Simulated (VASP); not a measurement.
# PbS in VASP: single point with PBEsol

Aim: the single point of PbS with PBEsol.

All numbers are computed with VASP 6.6.1; they aren't measurements. Logs are shortened: lines on timing, memory, paths and dates and some standing lists are left out, and cuts for length are marked.

## Step 1: The cell of the first run

The cell holds a slab with vacuum, 24 atoms: a = 4.172 Å, b = 5.900 Å, c = 35.946 Å, α = 90.00°, β = 90.00°, γ = 90.00°.

## Step 2: Single point, PBEsol

Input file INCAR:

```
SYSTEM = PbS
ALGO     = Normal         ! electronic algorithm
EDIFF    = 1E-6           ! SCF threshold, eV
ENCUT    = 520            ! plane-wave cutoff, eV
GGA      = PS             ! functional
ISIF     = 2              ! what is computed and relaxed
ISMEAR   = -1             ! smearing method
KPAR     = 8            
LASPH    = .TRUE.         ! aspherical terms in the spheres
LCHARG   = .FALSE.        ! write CHGCAR
LREAL    = Auto         
LWAVE    = .FALSE.        ! write WAVECAR
NBANDS   = 138            ! bands
NELM     = 80             ! most SCF steps
PREC     = Accurate       ! precision mode
SIGMA    = 0.05           ! smearing width, eV
```

Input file KPOINTS:

```
k-points
0
G
  6 4 1
  0 0 0
```

Input file POSCAR:

```
PbS
1.0
    2.9500000000     -2.9500000000      0.0000000000
    0.0000000000      0.0000000000      5.9000000000
  -25.4173880000    -25.4173880000      0.0000000000
S Pb
12 12
Direct
    0.5002450000      0.9936860000      0.8162540000
    0.5002150000      0.0039720000      0.5844100000
    0.5001890000      0.9974490000      0.3509520000
    0.5002190000      0.0081940000      0.7001020000
    0.5002050000      0.9993050000      0.4681680000
    0.5001680000      0.0114600000      0.2315210000
    0.0001590000      0.5029610000      0.6493040000
    0.0002430000      0.4990970000      0.4156930000
    0.0002520000      0.5005260000      0.1839390000
    0.0002200000      0.4817270000      0.7687220000
    0.0001850000      0.5035190000      0.5319920000
    0.0002560000      0.4926120000      0.2999520000
    0.0002290000      0.9977460000      0.6467820000
    0.0002800000      0.0014380000      0.4135380000
    0.0001800000      0.0418920000      0.1813350000
    0.0002340000      0.9776620000      0.7656130000
    0.0002600000      0.0007140000      0.5299410000
    0.0002200000      0.0112850000      0.2974000000
    0.5002280000      0.4528270000      0.8190130000
    0.5002790000      0.4997700000      0.5866330000
    0.5002460000      0.5026880000      0.3532790000
    0.5002010000      0.4868230000      0.7027900000
    0.5003330000      0.5013440000      0.4701740000
    0.5002010000      0.5172210000      0.2344380000
```

Potentials or basis: VASP PAW PBE potentials, release 64 (S, Pb_d).

On the command line:

```
$ cat potpaw_PBE.64/S/POTCAR potpaw_PBE.64/Pb_d/POTCAR > POTCAR
$ mpirun -np 8 vasp_std > vasp.out
```

OUTCAR:

```text
SYSTEM = PbS
   EDIFF = 1E-6
   ENCUT = 520
   GGA = PS
   ISIF = 2
   ISMEAR = -1
   LASPH = .TRUE.
   LREAL = Auto
   NELM = 80
   PREC = Accurate

 ion  position               nearest neighbor table
   1  0.500  0.994  0.816-  19 2.71  16 2.77  16 2.77  19 3.19
   2  0.500  0.004  0.584-  17 2.86  17 2.86  20 2.93  20 2.98  13 3.06  13 3.06
   3  0.500  0.997  0.351-  18 2.84  18 2.84  21 2.92  21 2.98  14 3.07  14 3.07
   4  0.500  0.008  0.700-  22 2.83  13 2.83  13 2.83  22 3.08  16 3.15  16 3.15
   5  0.500  0.999  0.468-  14 2.86  14 2.87  23 2.94  23 2.96  17 3.05  17 3.05
   6  0.500  0.011  0.232-  15 2.76  15 2.76  24 2.92  24 2.99  18 3.16  18 3.16
   7  0.000  0.503  0.649-  22 2.84  22 2.84  13 2.92  13 2.98  20 3.07  20 3.07
   8  0.000  0.499  0.416-  23 2.86  23 2.86  14 2.94  14 2.96  21 3.06  21 3.06
   9  0.000  0.501  0.184-  15 2.71  24 2.77  24 2.77  15 3.20
  10  0.000  0.482  0.769-  19 2.77  19 2.77  16 2.93  16 2.98  22 3.16  22 3.16
  11  0.000  0.504  0.532-  20 2.86  20 2.87  17 2.93  17 2.97  23 3.05  23 3.05
  12  0.000  0.493  0.300-  21 2.83  21 2.83  18 2.84  18 3.06  24 3.15  24 3.15
  13  0.000  0.998  0.647-   4 2.83   4 2.83   7 2.92   7 2.98   2 3.06   2 3.06  22 4.09  22 4.09

  14  0.000  0.001  0.414-   5 2.86   5 2.87   8 2.94   8 2.96   3 3.07   3 3.07
  15  0.000  0.042  0.181-   9 2.71   6 2.76   6 2.76   9 3.20  24 3.98  24 3.98
  16  0.000  0.978  0.766-   1 2.77   1 2.77  10 2.93  10 2.98   4 3.15   4 3.15  19 3.99  19 3.99
[... 10 lines left out ...]
  23  0.500  0.501  0.470-   8 2.86   8 2.86   5 2.94   5 2.96  11 3.05  11 3.05
  24  0.500  0.517  0.234-   9 2.77   9 2.77   6 2.92   6 2.99  12 3.15  12 3.15  15 3.98  15 3.98

  LATTYP: Found a simple orthorhombic cell.
 ALAT       =     4.1719300090
 B/A-ratio  =     1.4142135624
 C/A-ratio  =     8.6160637288

  Lattice vectors:

 A1 = (   2.9500000000,  -2.9500000000,   0.0000000000)
 A2 = (   0.0000000000,   0.0000000000,   5.9000000000)
 A3 = ( -25.4173880000, -25.4173880000,   0.0000000000)

Analysis of symmetry for initial positions (statically):
=====================================================================
 Subroutine PRICEL returns:
 Original cell was already a primitive cell.

 Routine SETGRP: Setting up the symmetry group for a
 simple orthorhombic supercell.

 Subroutine GETGRP returns: Found  1 space group operations
 (whereof  1 operations were pure point group operations)
 out of a pool of  8 trial point group operations.

The static configuration has the point symmetry C_1 .

Analysis of symmetry for dynamics (positions and initial velocities):
=====================================================================
 Subroutine PRICEL returns:
 Original cell was already a primitive cell.

 Routine SETGRP: Setting up the symmetry group for a
 simple orthorhombic supercell.

 Subroutine GETGRP returns: Found  1 space group operations
 (whereof  1 operations were pure point group operations)
 out of a pool of  8 trial point group operations.

The dynamic configuration has the point symmetry C_1 .

 Subroutine INISYM returns: Found  1 space group operations
 (whereof  1 operations are pure point group operations),
 and found     1 'primitive' translations

----------------------------------------------------------------------------------------

                                     Primitive cell

  volume of cell :     884.7793

  direct lattice vectors                    reciprocal lattice vectors
     2.950000000 -2.950000000  0.000000000     0.169491525 -0.169491525  0.000000000
     0.000000000  0.000000000  5.900000000     0.000000000  0.000000000  0.169491525
   -25.417388000-25.417388000  0.000000000    -0.019671573 -0.019671573  0.000000000

  length of vectors
     4.171930009  5.900000000 35.945614830     0.239697214  0.169491525  0.027819805

  position of ions in fractional coordinates (direct lattice)
     0.500245000  0.993686000  0.816254000
     0.500215000  0.003972000  0.584410000
     0.500189000  0.997449000  0.350952000
     0.500219000  0.008194000  0.700102000
     0.500205000  0.999305000  0.468168000
     0.500168000  0.011460000  0.231521000
[... 16 lines left out ...]
     0.500333000  0.501344000  0.470174000
     0.500201000  0.517221000  0.234438000

  ion indices of the primitive-cell ions
   primitive index   ion index
                 1           1
                 2           2
                 3           3
                 4           4
                 5           5
                 6           6
[... 16 lines left out ...]
                23          23
                24          24

----------------------------------------------------------------------------------------

 KPOINTS: k-points

Automatic generation of k-mesh.
 Grid dimensions read from file:
 generate k-points for:    6    4    1

 Generating k-lattice:

  Cartesian coordinates                     Fractional coordinates (reciprocal lattice)
     0.028248588 -0.028248588  0.000000000     0.166666667  0.000000000  0.000000000
     0.000000000  0.000000000  0.042372881     0.000000000  0.250000000  0.000000000
    -0.019671573 -0.019671573  0.000000000     0.000000000  0.000000000  1.000000000

  Length of vectors
     0.039949536  0.042372881  0.027819805

  Shift w.r.t. Gamma in fractional coordinates (k-lattice)
     0.000000000  0.000000000  0.000000000

 Subroutine IBZKPT returns following result:
 ===========================================

 Found     14 irreducible k-points:

 Following reciprocal coordinates:
            Coordinates               Weight
  0.000000  0.000000  0.000000      1.000000
  0.166667  0.000000  0.000000      2.000000
  0.333333  0.000000  0.000000      2.000000
  0.500000  0.000000  0.000000      1.000000
  0.000000  0.250000  0.000000      2.000000
  0.166667  0.250000  0.000000      2.000000
  0.166667 -0.250000  0.000000      2.000000
  0.333333  0.250000  0.000000      2.000000
  0.333333 -0.250000  0.000000      2.000000
  0.500000  0.250000  0.000000      2.000000
  0.000000  0.500000  0.000000      1.000000
  0.166667  0.500000  0.000000      2.000000
  0.333333  0.500000  0.000000      2.000000
  0.500000  0.500000  0.000000      1.000000
   k-points           NKPTS =     14   k-points in BZ     NKDIM =     14   number of bands    NBANDS=    138
   number of dos      NEDOS =    301   number of ions     NIONS =     24
   total plane-waves  NPLWV = 414720
   dimension x,y,z NGX =    32 NGY =   48 NGZ =  270
   dimension x,y,z NGXF=    64 NGYF=   96 NGZF=  540
   ions per type =              12  12
   NGX,Y,Z   is equivalent  to a cutoff of  12.75, 13.53, 12.49 a.u.
   NGXF,Y,Z  is equivalent  to a cutoff of  25.50, 27.05, 24.97 a.u.
 SYSTEM =  PbS
   PREC   = accura    normal or accurate (medium, high low for compatibility)
   ISTART =      0    job   : 0-new  1-cont  2-samecut
   ICHARG =      2    charge: 1-file 2-atom 10-const
   ISPIN  =      1    spin polarized calculation?
   LNONCOLLINEAR =      F non collinear calculations
   LSORBIT =      F    spin-orbit coupling
   LASPH  =      T    aspherical Exc in radial PAW
   ENCUT  =  520.0 eV  38.22 Ry    6.18 a.u.   7.76 10.97 66.84*2*pi/ulx,y,z
   NELM   =     80;   NELMIN=  2; NELMDL= -5     # of ELM steps
   EDIFF  = 0.1E-05   stopping-criterion for ELM
   LREAL  =      T    real-space projection
   EDIFFG = 0.1E-04   stopping-criterion for IOM
   NSW    =      0    number of steps for IOM
   IBRION =     -1    ionic relax: 0-MD 1-quasi-New 2-CG
   NFREE  =      0    steps in history (QN), initial steepest desc. (CG)
   ISIF   =      2    stress and relaxation
   ISYM   =      2    0-nonsym 1-usesym 2-fastsym
   POTIM  = 0.5000    time-step for ionic-motion
   TEBEG  =    0.0;   TEEND  =   0.0 temperature during run
   PSTRESS=    0.0 pullay stress
   NELECT =     240.0000    total number of electrons
   NUPDOWN=      -1.0000    fix difference up-down
   EMIN   =  10.00;   EMAX   =-10.00  energy-range for DOS
   EFERMI =   0.00;   METHOD = LEGACY
   ISMEAR =    -1;   SIGMA  =   0.05  broadening in eV -4-tet -1-fermi 0-gaus
   EFERMI_NEDOS =   21; number of points for ismear=-14 and -15
   IALGO  =     38    algorithm
   IMIX   =      4    mixing-type and parameters
     AMIX     =   0.40;   BMIX     =  1.00
     AMIX_MAG =   1.60;   BMIX_MAG =  1.00
  volume/ion in A,a.u.               =      36.87       248.78
  Fermi-wavevector in a.u.,A,eV,Ry     =   1.059742  2.002623 15.280073  1.123054
  Thomas-Fermi vector in A             =   2.195099
   LORBIT       =      0    0 simple, 1 ext, 2 COOP (PROOUT), +10 PAW based schemes
   GGA     = PS    functional components
   LHFCALC =     F    Hartree Fock is set to
   AEXX    =    0.0000 exact exchange contribution
   IVDW    =     0    specifies the selected vdW correction
   LEPSILON=     F    determine dielectric tensor
   LRPA    =     F    only Hartree local field effects (RPA)
 non-spin polarized calculation
  energy-cutoff  :      520.00
  volume of cell :      884.78
 maximum number of plane-waves:     23944
 NGX is ok and might be reduce to    32

 number of electron     239.9999970 magnetization

 Free energy of the ion-electron system (eV)
  ---------------------------------------------------
  ext. energy  EPLUGINS =         0.00000000
  ---------------------------------------------------
  free energy    TOTEN  =      -112.11187834 eV

  energy without entropy =     -112.11136004  energy(sigma->0) =     -112.11161919

 E-fermi :   2.9193     XC(G=0):  -7.2980

 val. band max:        2.6825393410   @ k =   0.0000   0.5000   0.0000
 cond. band min:       3.1912876009   @ k =   0.0000   0.5000   0.0000
 fundamental gap:      0.5087482599
 Fermi energy:         2.9192573343

 k-point     1 :       0.0000    0.0000    0.0000
  band No.  band energies     occupation
      1     -14.2640      2.00000
      2     -14.2565      2.00000
      3     -14.2498      2.00000
      4     -14.2426      2.00000
      5     -14.2181      2.00000
      6     -14.2106      2.00000
[... 1879 lines left out ...]
    131       4.8049      0.00000
    132       4.8085      0.00000
 [bands above 132 left out]

------------------------ aborting loop because EDIFF is reached ----------------------------------------

  FORCE on cell =-STRESS in cart. coord.  units (eV):
  Direction    XX          YY          ZZ          XY          YZ          ZX
  --------------------------------------------------------------------------------------
  -------------------------------------------------------------------------------------
  Total       -0.8465837     -0.8505615      1.3765959      0.6430260      0.2072976      0.2051598
  in kB       -1.5330119     -1.5402150      2.4927694      1.1644053      0.3753789      0.3715078
  external PRESSURE =      -0.1934858 kB  Pullay stress =       0.0000000 kB

 VOLUME and BASIS-vectors are now :
 -----------------------------------------------------------------------------
  energy-cutoff  :      520.00
  volume of cell :      884.78
      direct lattice vectors                 reciprocal lattice vectors
     2.950000000 -2.950000000  0.000000000     0.169491525 -0.169491525  0.000000000
     0.000000000  0.000000000  5.900000000     0.000000000  0.000000000  0.169491525
   -25.417388000-25.417388000  0.000000000    -0.019671573 -0.019671573  0.000000000

 POSITION                                       TOTAL-FORCE (eV/Angst)
 -----------------------------------------------------------------------------------
    -19.27132    -22.22277      5.86275         0.005410      0.005601     -0.005393
    -13.37854    -16.32981      0.02343        -0.006315     -0.007383     -0.003909
     -7.44473    -10.39584      5.88495         0.003620      0.004214      0.000907
    -16.31912    -19.27041      0.04834        -0.004663     -0.004115     -0.003683
    -10.42400    -13.37521      5.89590         0.002508      0.001381      0.001423
     -4.40916     -7.36015      0.06761         0.002740      0.003070      0.001980
[... 16 lines left out ...]
    -10.47461    -13.42658      2.95793        -0.007523     -0.007838      0.002166
     -4.48321     -7.43439      3.05160        -0.010674     -0.009644     -0.008480
 -----------------------------------------------------------------------------------
    total drift:                               -0.004664     -0.003058     -0.003956

  FREE ENERGIE OF THE ION-ELECTRON SYSTEM (eV)
  ---------------------------------------------------
  free  energy   TOTEN  =      -112.1118783397 eV

  energy  without entropy=     -112.1113600437  energy(sigma->0) =     -112.11161919
```

Wall time 13 min (8 MPI ranks of AMD EPYC 7R43 (Zen 3), shared host); peak memory 1.4 GiB.

Results:

```yaml
Free_energy: -112.1119 eV
Largest_force: 0.032 eV/Å
Band_gap_on_the_k_mesh: 0.51 eV
```

Forces on the atoms (eV/Å):
```
S    0.005  0.006 -0.005
S   -0.006 -0.007 -0.004
S    0.004  0.004  0.001
S   -0.005 -0.004 -0.004
S    0.003  0.001  0.001
S    0.003  0.003  0.002
S    0.006  0.005 -0.003
S    0.004  0.003 -0.001
S    0.012  0.012  0.011
S   -0.014 -0.015  0.014
S    0.001 -0.001 -0.005
S    0.002  0.002  0.001
Pb  -0.001 -0.001  0.001
Pb   0.000  0.002  0.005
Pb  -0.003 -0.001 -0.003
Pb  -0.011 -0.009 -0.004
Pb   0.008  0.009  0.002
Pb  -0.003 -0.004  0.008
Pb   0.023  0.022 -0.007
Pb  -0.005 -0.005 -0.001
Pb   0.000 -0.003 -0.001
Pb  -0.005 -0.002 -0.003
Pb  -0.008 -0.008  0.002
Pb  -0.011 -0.010 -0.008
```

Levels at points of the mesh, in eV from the valence-band top:
```
           k point  band 117  band 118  band 119  band 120  band 121  band 122  band 123  band 124
(0.00, 0.00, 0.00)     -1.02     -0.84     -0.61     -0.54      1.20      1.27      1.68      1.82
(0.50, 0.00, 0.00)     -1.05     -1.04     -0.67     -0.67      1.24      1.24      1.77      1.77
(0.00, 0.50, 0.00)     -0.48     -0.37     -0.14      0.00      0.51      0.63      0.92      0.96
(0.50, 0.50, 0.00)     -0.63     -0.63     -0.19     -0.19      0.53      0.54      1.03      1.03
```

Caveat: there is no dipole correction, which matters where the two faces differ; the PAW data sets were made with another functional, which shifts forces and pressure a little; spin-orbit coupling is left out, which moves the levels of the heavy elements.
